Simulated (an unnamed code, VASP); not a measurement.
## ZrS2 in VASP and in the unnamed code

```
CELL_PARAMETERS angstrom
3.69138 0.00000 0.00000
-1.84569 3.19683 0.00000
0.00000 0.00000 6.04108
ATOMIC_POSITIONS crystal
Zr 0.00000 0.00000 0.00000
S 0.66667 0.33333 0.76209
S 0.33333 0.66667 0.23791
```

Alike in both runs: task single point; functional revPBE; k mesh 6 × 6 × 3; no spin polarisation.

|  | VASP | unnamed code |
| --- | --- | --- |
| version | VASP 6.6.1 | unnamed code |
| potentials or method | VASP PAW PBE potentials, release 64 (Zr_sv, S), cutoff 500 eV | plane waves, PAW |
| occupations | gaussian, width 0.01 eV | fixed |
| valence electrons in the cell | 24 | 24 |

```csv
,VASP,unnamed code,unnamed code less VASP
gap on the k mesh at the Fermi level (eV),1.17,1.17,0.000
pressure (GPa),2.0,2.1,+0.07
"traceless stress, the component that is largest in VASP (GPa)",0.65,0.61,-0.037
```

VASP's potentials were made for PBE, not for revPBE.
